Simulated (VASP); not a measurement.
Here is a VASP 6.6.1 calculation.

File INCAR:

```
PREC = Accurate ; ENCUT = 500
EDIFF = 1E-6 ; ISMEAR = 0
SIGMA = 0.1 ; LREAL = False
LASPH = True ; NELM = 120
ALGO = Normal ; ISIF = 2
LWAVE = False ; LCHARG = False
GGA = PE ; NBANDS = 29
GGA_COMPAT = False
```

Contents of KPOINTS:

```
Automatic mesh
0
Gamma
  6 6 2
```

File POSCAR:

```
Ba2ZnP2
1.0
    4.4110246273      0.0000000000      0.0000000000
   -2.2055123137      3.8200593840      0.0000000000
    0.0000000000      0.0000000000      9.3964582300
Ba Zn P
2 1 2
Direct
    0.0000000000      0.0000000000      0.0089314402
    0.6666666667      0.3333333333      0.6274603485
    0.3333333333      0.6666666667      0.2866529476
    0.6666666667      0.3333333333      0.2685977143
    0.3333333333      0.6666666667      0.8083595594
```

Potentials or basis: VASP PAW PBE potentials, release 64 (Ba_sv, Zn, P).

The run is started by

```bash
$ cat potpaw_PBE.64/Ba_sv/POTCAR potpaw_PBE.64/Zn/POTCAR potpaw_PBE.64/P/POTCAR > POTCAR
$ mpirun -np 1 vasp_std > vasp.out
```

Question: What does it give for the largest force?

Answer: 0.104 eV/Å.

Question: Predict the band gap on the k mesh.

Answer: Zero (bands 21 and 22 overlap by 0.07 eV).

Question: Estimate the pressure.

Answer: 0.3 GPa.

Forces in eV/Å, atoms in the order of the input:
```
Ba   0.000  0.000 -0.104
Ba   0.000  0.000  0.008
Zn   0.000  0.000  0.011
P    0.000  0.000  0.027
P    0.000  0.000  0.058
```

Caveat: semilocal functionals underestimate gaps, and a narrow one can read as zero; spin-orbit coupling is left out, which moves the levels of the heavy elements.

The PBE single point behind this (5 atoms in its input) took 63 s of wall time on one MPI rank of Intel Xeon 8481C. The host was shared with other jobs, which can slow a run.
